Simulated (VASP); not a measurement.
# NdGaO2 (P6/mmm) in VASP: notebook, part 2 of 2

VASP 6.6.1.

## Step 3: Single point, PBE

This run uses another cell than the first one, of 18.27 Å³/atom.

Input file INCAR:

```
PREC = Accurate ; ENCUT = 600
EDIFF = 1E-6 ; ISMEAR = 0
SIGMA = 0.1 ; LREAL = F
LASPH = T ; NELM = 200
ALGO = Normal ; ISIF = 2
LWAVE = F ; LCHARG = F
GGA = PE ; NBANDS = 26
GGA_COMPAT = F ; LMAXMIX = 6
```

Input file KPOINTS:

```
Automatic mesh
0
Gamma
  6 6 4
```

Input file POSCAR:

```
NdGaO2
1.0
    3.8437478100      0.0000000000      0.0000000000
   -1.9218739000      3.3287832500      0.0000000000
    0.0000000000      0.0000000000      5.7129537800
Nd Ga O
1 1 2
Direct
    0.0000000000      0.0000000000      0.5000000000
    0.0000000000      0.0000000000      0.0000000000
    0.3333333300      0.6666666700      0.0000000000
    0.6666666700      0.3333333300      0.0000000000
```

Potentials or basis: VASP PAW PBE potentials, release 64 (Nd_3, Ga_d, O), 4f in core.

Command:

```bash
$ cat potpaw_PBE.64/Nd_3/POTCAR potpaw_PBE.64/Ga_d/POTCAR potpaw_PBE.64/O/POTCAR > POTCAR
$ mpirun -np 1 vasp_std > vasp.out
```

OUTCAR:

```text
PREC = Accurate
   ENCUT = 600
   EDIFF = 1E-6
   ISMEAR = 0
   LREAL = F
   LASPH = T
   NELM = 200
   ISIF = 2
   GGA = PE

 ion  position               nearest neighbor table
   1  0.000  0.000  0.500-   2 2.86   2 2.86
   2  0.000  0.000  0.000-   3 2.22   4 2.22   3 2.22   4 2.22   4 2.22   3 2.22   1 2.86   1 2.86

   3  0.333  0.667  0.000-   2 2.22   2 2.22   2 2.22
   4  0.667  0.333  0.000-   2 2.22   2 2.22   2 2.22

  LATTYP: Found a hexagonal cell.
 ALAT       =     3.8437478100
 C/A-ratio  =     1.4862977652

  Lattice vectors:

 A1 = (   3.8437478100,   0.0000000000,   0.0000000000)
 A2 = (  -1.9218739000,   3.3287832500,   0.0000000000)
 A3 = (   0.0000000000,   0.0000000000,   5.7129537800)

Analysis of symmetry for initial positions (statically):
=====================================================================
 Subroutine PRICEL returns:
 Original cell was already a primitive cell.

 Routine SETGRP: Setting up the symmetry group for a
 hexagonal supercell.

 Subroutine GETGRP returns: Found 24 space group operations
 (whereof 24 operations were pure point group operations)
 out of a pool of 24 trial point group operations.

The static configuration has the point symmetry D_6h.

Analysis of symmetry for dynamics (positions and initial velocities):
=====================================================================
 Subroutine PRICEL returns:
 Original cell was already a primitive cell.

 Routine SETGRP: Setting up the symmetry group for a
 hexagonal supercell.

 Subroutine GETGRP returns: Found 24 space group operations
 (whereof 24 operations were pure point group operations)
 out of a pool of 24 trial point group operations.

The dynamic configuration has the point symmetry D_6h.

 Subroutine INISYM returns: Found 24 space group operations
 (whereof 24 operations are pure point group operations),
 and found     1 'primitive' translations

----------------------------------------------------------------------------------------

                                     Primitive cell

  volume of cell :      73.0973

  direct lattice vectors                    reciprocal lattice vectors
     3.843747810  0.000000000  0.000000000     0.260162750  0.150205033  0.000000000
    -1.921873900  3.328783250  0.000000000     0.000000000  0.300410067  0.000000000
     0.000000000  0.000000000  5.712953780     0.000000000  0.000000000  0.175040800

  length of vectors
     3.843747810  3.843747808  5.712953780     0.300410067  0.300410067  0.175040800

  position of ions in fractional coordinates (direct lattice)
     0.000000000  0.000000000  0.500000000
     0.000000000  0.000000000  0.000000000
     0.333333330  0.666666670  0.000000000
     0.666666670  0.333333330  0.000000000

  ion indices of the primitive-cell ions
   primitive index   ion index
                 1           1
                 2           2
                 3           3
                 4           4

----------------------------------------------------------------------------------------

 KPOINTS: Automatic mesh

Automatic generation of k-mesh.
 Grid dimensions read from file:
 generate k-points for:    6    6    4

 Generating k-lattice:

  Cartesian coordinates                     Fractional coordinates (reciprocal lattice)
     0.043360458  0.025034172  0.000000000     0.166666667 -0.000000000  0.000000000
     0.000000000  0.050068345  0.000000000     0.000000000  0.166666667  0.000000000
     0.000000000  0.000000000  0.043760200     0.000000000  0.000000000  0.250000000

  Length of vectors
     0.050068345  0.050068345  0.043760200

  Shift w.r.t. Gamma in fractional coordinates (k-lattice)
     0.000000000  0.000000000  0.000000000

 Subroutine IBZKPT returns following result:
 ===========================================

 Found     21 irreducible k-points:

 Following reciprocal coordinates:
            Coordinates               Weight
  0.000000  0.000000  0.000000      1.000000
  0.166667  0.000000  0.000000      6.000000
  0.333333  0.000000  0.000000      6.000000
  0.500000  0.000000  0.000000      3.000000
  0.166667  0.166667  0.000000      6.000000
  0.333333  0.166667  0.000000     12.000000
[... 13 lines left out ...]
  0.333333  0.166667  0.500000     12.000000
  0.333333  0.333333  0.500000      2.000000
   k-points           NKPTS =     21   k-points in BZ     NKDIM =     21   number of bands    NBANDS=     26
   number of dos      NEDOS =    301   number of ions     NIONS =      4
   total plane-waves  NPLWV =  49152
   dimension x,y,z NGX =    32 NGY =   32 NGZ =   48
   dimension x,y,z NGXF=    64 NGYF=   64 NGZF=   96
   ions per type =               1   1   2
   NGX,Y,Z   is equivalent  to a cutoff of  13.84, 13.84, 13.97 a.u.
   NGXF,Y,Z  is equivalent  to a cutoff of  27.68, 27.68, 27.94 a.u.
 SYSTEM =  unknown system
   PREC   = accura    normal or accurate (medium, high low for compatibility)
   ISTART =      0    job   : 0-new  1-cont  2-samecut
   ICHARG =      2    charge: 1-file 2-atom 10-const
   ISPIN  =      1    spin polarized calculation?
   LNONCOLLINEAR =      F non collinear calculations
   LSORBIT =      F    spin-orbit coupling
   LASPH  =      T    aspherical Exc in radial PAW
   ENCUT  =  600.0 eV  44.10 Ry    6.64 a.u.   7.68  7.68 11.41*2*pi/ulx,y,z
   NELM   =    200;   NELMIN=  2; NELMDL= -5     # of ELM steps
   EDIFF  = 0.1E-05   stopping-criterion for ELM
   LREAL  =      F    real-space projection
   EDIFFG = 0.1E-04   stopping-criterion for IOM
   NSW    =      0    number of steps for IOM
   IBRION =     -1    ionic relax: 0-MD 1-quasi-New 2-CG
   NFREE  =      0    steps in history (QN), initial steepest desc. (CG)
   ISIF   =      2    stress and relaxation
   ISYM   =      2    0-nonsym 1-usesym 2-fastsym
   POTIM  = 0.5000    time-step for ionic-motion
   TEBEG  =    0.0;   TEEND  =   0.0 temperature during run
   PSTRESS=    0.0 pullay stress
   NELECT =      36.0000    total number of electrons
   NUPDOWN=      -1.0000    fix difference up-down
   EMIN   =  10.00;   EMAX   =-10.00  energy-range for DOS
   EFERMI =   0.00;   METHOD = LEGACY
   ISMEAR =     0;   SIGMA  =   0.10  broadening in eV -4-tet -1-fermi 0-gaus
   EFERMI_NEDOS =   21; number of points for ismear=-14 and -15
   IALGO  =     38    algorithm
   IMIX   =      4    mixing-type and parameters
     AMIX     =   0.40;   BMIX     =  1.00
     AMIX_MAG =   1.60;   BMIX_MAG =  1.00
  volume/ion in A,a.u.               =      18.27       123.32
  Fermi-wavevector in a.u.,A,eV,Ry     =   1.292832  2.443097 22.740962  1.671414
  Thomas-Fermi vector in A             =   2.424515
   LORBIT       =      0    0 simple, 1 ext, 2 COOP (PROOUT), +10 PAW based schemes
   GGA     = PE    functional components
   LHFCALC =     F    Hartree Fock is set to
   AEXX    =    0.0000 exact exchange contribution
   IVDW    =     0    specifies the selected vdW correction
   LEPSILON=     F    determine dielectric tensor
   LRPA    =     F    only Hartree local field effects (RPA)
 non-spin polarized calculation
 Gauss-broadening in eV      SIGMA  =   0.10
  energy-cutoff  :      600.00
  volume of cell :       73.10
 maximum number of plane-waves:      2470
 NGX is ok and might be reduce to    32
   NGX = 15   NGY = 15   NGZ = 23

 number of electron      36.0000006 magnetization

 Free energy of the ion-electron system (eV)
  ---------------------------------------------------
  ext. energy  EPLUGINS =         0.00000000
  ---------------------------------------------------
  free energy    TOTEN  =       -17.25759898 eV

  energy without entropy =      -17.22136861  energy(sigma->0) =      -17.23948380

 E-fermi :   3.5963     XC(G=0): -10.0559

 val. band max:        3.5892615426   @ k =   0.1667   0.0000   0.5000
 cond. band min:       3.6099060819   @ k =   0.3333   0.1667   0.2500
 fundamental gap:      0.0206445394
 Fermi energy:         3.5962851701

 k-point     1 :       0.0000    0.0000    0.0000
  band No.  band energies     occupation
      1     -35.0631      2.00000
      2     -16.2819      2.00000
      3     -15.8928      2.00000
      4     -15.8928      2.00000
      5     -15.6658      2.00000
      6     -12.1830      2.00000
[... 18 lines left out ...]
     25       9.2605      0.00000
     26      11.8402      0.00000
[... 557 lines left out ...]
      4     -16.2428      2.00000
      5     -14.1034      2.00000
      6     -14.1034      2.00000
[... 18 lines left out ...]
     25      11.2898      0.00000
     26      11.2898      0.00000

------------------------ aborting loop because EDIFF is reached ----------------------------------------

  FORCE on cell =-STRESS in cart. coord.  units (eV):
  Direction    XX          YY          ZZ          XY          YZ          ZX
  --------------------------------------------------------------------------------------
  -------------------------------------------------------------------------------------
  Total       -0.5709136     -0.5709136     -0.1735810     -0.0000000     -0.0000000     -0.0000000
  in kB      -12.5135311    -12.5135311     -3.8046227     -0.0000000     -0.0000000     -0.0000000
  external PRESSURE =      -9.6105616 kB  Pullay stress =       0.0000000 kB

 VOLUME and BASIS-vectors are now :
 -----------------------------------------------------------------------------
  energy-cutoff  :      600.00
  volume of cell :       73.10
      direct lattice vectors                 reciprocal lattice vectors
     3.843747810  0.000000000  0.000000000     0.260162750  0.150205033  0.000000000
    -1.921873900  3.328783250  0.000000000     0.000000000  0.300410067  0.000000000
     0.000000000  0.000000000  5.712953780     0.000000000  0.000000000  0.175040800

 POSITION                                       TOTAL-FORCE (eV/Angst)
 -----------------------------------------------------------------------------------
      0.00000      0.00000      2.85648        -0.000000      0.000000     -0.000000
      0.00000      0.00000      0.00000        -0.000000      0.000000     -0.000000
     -0.00000      2.21919      0.00000        -0.000000     -0.000000     -0.000000
      1.92187      1.10959      0.00000         0.000000      0.000000      0.000000
 -----------------------------------------------------------------------------------
    total drift:                               -0.000000      0.000000      0.000000

  FREE ENERGIE OF THE ION-ELECTRON SYSTEM (eV)
  ---------------------------------------------------
  free  energy   TOTEN  =       -17.2575989787 eV

  energy  without entropy=      -17.2213686121  energy(sigma->0) =      -17.23948380
```

OSZICAR:

```text
N       E                     dE             d eps       ncg     rms          rms(c)
DAV:   1     0.352720640353E+03    0.35272E+03   -0.19140E+04  1160   0.199E+03
DAV:   2     0.260747292591E+02   -0.32665E+03   -0.30820E+03  1236   0.492E+02
DAV:   3    -0.190107004799E+02   -0.45085E+02   -0.43597E+02  1510   0.140E+02
DAV:   4    -0.216677191195E+02   -0.26570E+01   -0.26361E+01  1492   0.305E+01
DAV:   5    -0.217514958065E+02   -0.83777E-01   -0.83395E-01  1504   0.457E+00    0.137E+01
DAV:   6    -0.253136329799E+02   -0.35621E+01   -0.11076E+02  1526   0.370E+01    0.239E+01
DAV:   7    -0.174739248916E+02    0.78397E+01   -0.66254E+01  1534   0.280E+01    0.408E+00
DAV:   8    -0.172839808472E+02    0.18994E+00   -0.20999E+00  1212   0.692E+00    0.214E+00
DAV:   9    -0.172606339061E+02    0.23347E-01   -0.23866E-01  1656   0.220E+00    0.130E+00
DAV:  10    -0.172855006771E+02   -0.24867E-01   -0.25104E-01  1478   0.245E+00    0.150E+00
DAV:  11    -0.172572354134E+02    0.28265E-01   -0.96038E-02  1552   0.177E+00    0.272E-01
DAV:  12    -0.172575736845E+02   -0.33827E-03   -0.53395E-03  1178   0.359E-01    0.511E-02
DAV:  13    -0.172576385272E+02   -0.64843E-04   -0.19047E-04  1538   0.108E-01    0.684E-02
DAV:  14    -0.172575998909E+02    0.38636E-04   -0.28864E-04  1554   0.641E-02    0.186E-02
DAV:  15    -0.172575989787E+02    0.91218E-06   -0.92034E-06  1196   0.156E-02
   1 F= -.17257599E+02 E0= -.17239484E+02  d E =-.362304E-01
```

It took 37 s on 1 thread of Intel Xeon Platinum 8375C at 2.90GHz (Ice Lake), shared host; peak memory 0.24 GiB.

What came out:

```yaml
Free_energy: -17.2576 eV
Pressure: -1.0 GPa
Band_gap_on_the_k_mesh: zero (bands 18 and 19 overlap by 1.43 eV)
```

Levels at points of the mesh, in eV from the Fermi level:
```tsv
k point	band 15	band 16	band 17	band 18	band 19	band 20	band 21	band 22
(0.00, 0.00, 0.00)	-3.30	-2.25	-2.25	-2.05	-1.17	1.44	1.44	3.07
(0.50, 0.00, 0.00)	-2.38	-1.52	-0.95	-0.08	0.29	1.56	2.38	2.63
(0.00, 0.00, 0.50)	-2.34	-2.34	-1.77	-1.63	-1.19	0.89	1.36	1.36
(0.50, 0.00, 0.50)	-2.97	-1.65	-0.75	-0.07	-0.04	0.53	1.84	2.59
```

Caveat: spin-orbit coupling is left out, which moves the levels of the heavy elements; the 4f electrons are frozen in the core, so they carry no moment and show no levels; the run has no spin polarisation. Spin polarisation is off, so any magnetic state and its effect on volume and gap are missing.

## Step 4: Relaxation of cell and atoms, PBE

This run uses another cell than the first one, of 18.27 Å³/atom.

Input file INCAR:

```
ALGO = Normal
EDIFF = 1E-7
EDIFFG = -0.04
ENCUT = 600
GGA = PE
GGA_COMPAT = F
IBRION = 2
ISIF = 3
ISMEAR = 0
LASPH = T
LCHARG = F
LMAXMIX = 6
LREAL = F
LWAVE = F
NELM = 200
NELMIN = 4
NSW = 90
PREC = Accurate
SIGMA = 0.1
```

Input file KPOINTS:

```
k-points
0
Gamma
  6 6 4
```

POSCAR is that of step 3.

Command:

```bash
$ cat potpaw_PBE.64/Nd_3/POTCAR potpaw_PBE.64/Ga_d/POTCAR potpaw_PBE.64/O/POTCAR > POTCAR
$ mpirun -np 1 vasp_std > vasp.out
```

It took 68 s on 1 thread of Intel Xeon Platinum 8375C at 2.90GHz (Ice Lake), shared host; peak memory 0.24 GiB.

The run converged. Its results:

| Property | Result |
| --- | --- |
| Free energy | -17.2609 eV |
| Relaxed volume | 18.00 Å³/atom |
| Relaxed cell | a = 3.818 Å, b = 3.818 Å, c = 5.704 Å, α = 90.00°, β = 90.00°, γ = 120.00° |
| Space group after relaxing (to 0.1 Å) | P6/mmm (No. 191) |
| Energy gained by relaxing | 0.8 meV/atom |
| Ionic steps | 2 |
| Pressure after relaxing | 0.2 GPa |
| Band gap on the k mesh | zero (bands 18 and 19 overlap by 1.47 eV) |

Stress tensor (GPa, compression positive):
```
0.17 0.00 0.00
0.00 0.17 0.00
0.00 0.00 0.25
```

The path:
```
step  energy change (eV)  largest force (eV/Å)  pressure (GPa)  volume (Å³)
   1              0.0000                0.0000           -0.91        73.10
   2             -0.0033                0.0000            0.19        72.01
```

Final structure:
```yaml
crystal:
  lattice:
    - [3.81806, 0.00000, 0.00000]
    - [-1.90903, 3.30654, 0.00000]
    - [0.00000, 0.00000, 5.70372]
  atoms:
    - { symbol: Nd, position: [0.00000, 0.00000, 0.50000] }
    - { symbol: Ga, position: [0.00000, 0.00000, 0.00000] }
    - { symbol: O, position: [0.33333, 0.66667, 0.00000] }
    - { symbol: O, position: [0.66667, 0.33333, 0.00000] }
```

Levels at points of the mesh, in eV from the Fermi level:
| k point | band 14 | band 15 | band 16 | band 17 | band 18 | band 19 | band 20 | band 21 | band 22 |
| --- | --- | --- | --- | --- | --- | --- | --- | --- | --- |
| (0.00, 0.00, 0.00) | -4.19 | -3.26 | -2.31 | -2.31 | -2.07 | -1.20 | 1.45 | 1.45 | 3.12 |
| (0.50, 0.00, 0.00) | -3.60 | -2.44 | -1.55 | -0.99 | -0.08 | 0.31 | 1.54 | 2.41 | 2.69 |
| (0.00, 0.00, 0.50) | -4.18 | -2.40 | -2.40 | -1.70 | -1.66 | -1.22 | 0.90 | 1.38 | 1.38 |
| (0.50, 0.00, 0.50) | -3.29 | -3.04 | -1.68 | -0.78 | -0.07 | -0.05 | 0.49 | 1.91 | 2.62 |

Caveat: spin-orbit coupling is left out, which moves the levels of the heavy elements; the 4f electrons are frozen in the core, so they carry no moment and show no levels; the run has no spin polarisation. Spin polarisation is off, so any magnetic state and its effect on volume and gap are missing.

## Step 5: Single point, PBE

Input file INCAR:

```
PREC = Accurate ; ENCUT = 600
EDIFF = 1E-6 ; ISMEAR = 0
SIGMA = 0.1 ; LREAL = False
LASPH = True ; NELM = 200
ALGO = Normal ; ISIF = 2
LWAVE = False ; LCHARG = True
GGA = PE ; LELF = True
LVHAR = True ; NBANDS = 26
GGA_COMPAT = False ; LMAXMIX = 6
```

Input file KPOINTS:

```
Automatic mesh
0
Gamma
  12 12 8
```

Input file POSCAR:

```
NdGaO2
1.0
    3.8160689391      0.0000000000      0.0000000000
   -1.9080344695      3.3048126438      0.0000000000
    0.0000000000      0.0000000000      5.7195221003
Nd Ga O
1 1 2
Direct
    0.0000000000      0.0000000000      0.5000000000
    0.0000000000      0.0000000000      0.0000000000
    0.3333333333      0.6666666667      0.0000000000
    0.6666666667      0.3333333333      0.0000000000
```

Command:

```bash
$ cat potpaw_PBE.64/Nd_3/POTCAR potpaw_PBE.64/Ga_d/POTCAR potpaw_PBE.64/O/POTCAR > POTCAR
$ mpirun -np 1 vasp_std > vasp.out
```

Wall time 2.7 min (1 thread of Intel Xeon Platinum 8375C at 2.90GHz (Ice Lake), shared host); peak memory 0.36 GiB.

Results (log left out):

```
Free energy            : -17.2749 eV
Pressure               : 0.2 GPa
Band gap on the k mesh : zero (bands 18 and 19 overlap by 1.52 eV)
```

Stress tensor (GPa, compression positive):
```
 0.30  0.00  0.00
 0.00  0.30  0.00
 0.00  0.00 -0.13
```

Levels at points of the mesh, in eV from the Fermi level:
```tsv
k point	band 14	band 15	band 16	band 17	band 18	band 19	band 20	band 21	band 22	band 23
(0.00, 0.00, 0.00)	-4.17	-3.26	-2.29	-2.29	-2.14	-1.17	1.37	1.37	3.06	3.06
(0.50, 0.00, 0.00)	-3.59	-2.43	-1.53	-1.08	-0.05	0.32	1.48	2.35	2.62	2.91
(0.00, 0.00, 0.50)	-4.16	-2.38	-2.38	-1.74	-1.68	-1.19	0.89	1.29	1.29	3.18
(0.50, 0.00, 0.50)	-3.28	-3.04	-1.66	-0.83	-0.08	-0.05	0.43	1.92	2.57	3.46
```

Caveat: spin-orbit coupling is left out, which moves the levels of the heavy elements; the 4f electrons are frozen in the core, so they carry no moment and show no levels; the run has no spin polarisation. With open d or f shells a metallic result of PBE can be an artefact of self-interaction; +U or a hybrid may open a gap.

## Step 6: Overview

```csv
task,cell,k mesh,gap on the mesh (eV),pressure (GPa)
single point,"a = 3.815, b = 3.815, c = 5.713 Å, angles 90.0, 90.0, 120.0°, 4 atoms",6 × 6 × 4,none,0.2
single point,"a = 3.844, b = 3.844, c = 5.713 Å, angles 90.0, 90.0, 120.0°, 4 atoms",6 × 6 × 4,none,-1.0
relaxation of cell and atoms,"relaxed from a = 3.844, b = 3.844, c = 5.713 Å, angles 90.0, 90.0, 120.0°, 4 atoms",6 × 6 × 4,none,0.2
single point,"a = 3.816, b = 3.816, c = 5.720 Å, angles 90.0, 90.0, 120.0°, 4 atoms",12 × 12 × 8,none,0.2
```

Alike in all rows: level PBE; potentials or basis VASP PAW PBE potentials, release 64 (Nd_3, Ga_d, O), 4f in core; no spin polarisation; cutoff (eV) 600; smearing gaussian 0.1 eV.

Caveats: spin-orbit coupling is left out, which moves the levels of the heavy elements; the 4f electrons are frozen in the core, so they carry no moment and show no levels; the run has no spin polarisation.

Absolute energies hang on the potentials; compare differences alone.

The gap in the log of VASP goes by the Fermi energy; the results here count the filled bands.